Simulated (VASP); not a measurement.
A run of VASP 6.6.1 is set up as follows.

File INCAR:

```
PREC = Accurate
ENCUT = 700
EDIFF = 1E-6
ISMEAR = 0
SIGMA = 0.1
LREAL = False
LASPH = True
NELM = 200
ALGO = Normal
ISIF = 2
LWAVE = False
LCHARG = True
ISPIN = 2
MAGMOM = 4 0 0 0 0 0
LORBIT = 11
LMAXMIX = 4
GGA = PE
LELF = True
LVHAR = True
NBANDS = 40
GGA_COMPAT = False
```

Contents of KPOINTS:

```
Automatic mesh
0
Gamma
  4 4 4
```

The input POSCAR:

```
FeBiO4
1.0
    0.0000000000      3.6491989826      3.6491989826
    3.6491989826      0.0000000000      3.6491989826
    3.6491989826      3.6491989826      0.0000000000
Fe Bi O
1 1 4
Direct
    0.0000000000      0.0000000000      0.0000000000
    0.5000000000      0.5000000000      0.5000000000
    0.1294293916      0.6117118252      0.1294293916
    0.1294293916      0.1294293916      0.6117118252
    0.6117118252      0.1294293916      0.1294293916
    0.1294293916      0.1294293916      0.1294293916
```

Potentials or basis: VASP PAW PBE potentials, release 64 (Fe_sv, Bi_d, O).

Launch:

```bash
$ cat potpaw_PBE.64/Fe_sv/POTCAR potpaw_PBE.64/Bi_d/POTCAR potpaw_PBE.64/O/POTCAR > POTCAR
$ mpirun -np 1 vasp_std > vasp.out
```

Task: What does it give for the net moment?

Result: 0.67 μB per cell.

Task: What does it give for the site moments?

Result: Fe +0.53; Bi -0.04; O +0.04 μB.

Forces in eV/Å, atoms in the order of the input:
```
Fe   0.000  0.000  0.000
Bi   0.000  0.000  0.000
O   -0.034  0.034 -0.034
O   -0.034 -0.034  0.034
O    0.034 -0.034 -0.034
O    0.034  0.034  0.034
```

Caveat: the k points lie up to 0.37 Å⁻¹ apart; a cell with one magnetic atom can't hold antiferromagnetic order, which such compounds often take.

Cost: the PBE single point behind this (6 atoms in its input) took 2.6 min of wall time on one MPI rank of Intel Xeon Platinum 8259CL (Skylake/Cascade Lake). The host was shared, so the time is rough.
